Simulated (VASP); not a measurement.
Runs of VASP 6.6.1 on SnH. The structure is that of space group F-43m (No. 216), or close to it. The cells are those of the table. The cell was generated, and may not be a known phase.

```tsv
task	cell	k mesh	cutoff (eV)	gap on the mesh (eV)	pressure (GPa)	relaxed volume (Å³/atom)
single point	a = 3.660 Å, angles 60.0°, 2 atoms	18 × 18 × 18	520	none	-0.2	-
relaxation of cell and atoms	relaxed from a = 3.875 Å, angles 60.0°, 2 atoms	6 × 6 × 6	600	none	0.1	(a)
relaxation of cell and atoms	relaxed from a = 3.635 Å, angles 60.0°, 2 atoms	18 × 18 × 18	600	none	0.0	17.32
single point	a = 3.875 Å, angles 60.0°, 2 atoms	6 × 6 × 6	520	none	-5.6	-
```

Alike in all rows: level PBE; potentials or basis VASP PAW PBE potentials, release 64 (Sn_d, H); no spin polarisation; smearing gaussian 0.1 eV.

Fill in the values left out.

(a) 16.90.

Caveats: spin-orbit coupling is left out, which moves the levels of the heavy elements; an odd number of electrons without spin polarisation forces a metal; a magnetic or distorted state may lie lower; the volume moved by over 15 % at a fixed basis, so the end points are rough (at least some runs); the cell stands under tension (at least some runs).

A k mesh can miss the band edges, and the runs leave out spin-orbit coupling on Sn.

A gap of «none» marks levels without a gap at the run's occupations.

Wall times with 2 atoms in the input: PBE single point (2 runs), 10 to 81 s each; PBE cell relaxation (2 runs), 22 to 93 s each. They ran on one MPI rank of various Intel Xeon processors. Launch command: `mpirun -np 1 vasp_std > vasp.out`. The times give a sense of scale, and aren't a controlled comparison. The hosts were shared with other jobs, which can slow a run.
